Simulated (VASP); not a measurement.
Wanted: the native input for a VASP 6.6.1 run.

| Property | Result |
| --- | --- |
| Task | single point |
| Functional | PBE |
| Potentials or basis | VASP PAW PBE potentials, release 64 (Ta_pv, N) |
| Cutoff | 600 eV |
| k mesh | 4 × 4 × 4 |
| Occupations | gaussian, width 0.1 eV |
| Spin | collinear spin |
| Starting moments | [1.0, 1.0, 1.0, 0.0] μB |
| Dipole correction | no |
| Further INCAR settings | ALGO = Normal; EDIFF = 1e-06; NBANDS = 31 |

The structure of Ta3N lies in POSCAR:

```
Ta3N
1.0
    4.0696946660      0.0000000000      0.0000000000
    0.0000000000      4.0696946660      0.0000000000
    0.0000000000      0.0000000000      4.0696946660
Ta N
3 1
Direct
    0.5000000000      0.0000000000      0.0000000000
    0.0000000000      0.5000000000      0.0000000000
    0.0000000000      0.0000000000      0.5000000000
    0.0000000000      0.0000000000      0.0000000000
```

The input as run:

INCAR

```
PREC = Accurate ; ENCUT = 600
EDIFF = 1E-6 ; ISMEAR = 0
SIGMA = 0.1 ; LREAL = False
LASPH = True ; NELM = 200
ALGO = Normal ; ISIF = 2
LWAVE = False ; LCHARG = True
ISPIN = 2 ; MAGMOM = 1 1 1 0
LORBIT = 11 ; LMAXMIX = 4
GGA = PE ; LELF = True
LVHAR = True ; NBANDS = 31
GGA_COMPAT = False
```

KPOINTS

```
Automatic mesh
0
Gamma
  4 4 4
```

Potentials or basis: VASP PAW PBE potentials, release 64 (Ta_pv, N).

Command:

```sh
$ cat potpaw_PBE.64/Ta_pv/POTCAR potpaw_PBE.64/N/POTCAR > POTCAR
$ mpirun -np 1 vasp_std > vasp.out
```

It gave:

| Quantity | Value |
| --- | --- |
| Pressure | 21.3 GPa |
| Band gap on the k mesh | zero (filled and empty bands overlap) |
| Net moment | 0.00 μB per cell |
| Valence electrons inside the program's atomic spheres | Ta 9.05; N 3.94 |

Caveat: the k points lie up to 0.39 Å⁻¹ apart; spin-orbit coupling is left out, which moves the levels of the heavy elements.

It took 60 s on 1 thread of Intel Xeon 8481C (shared host), peak memory 0.25 GiB.
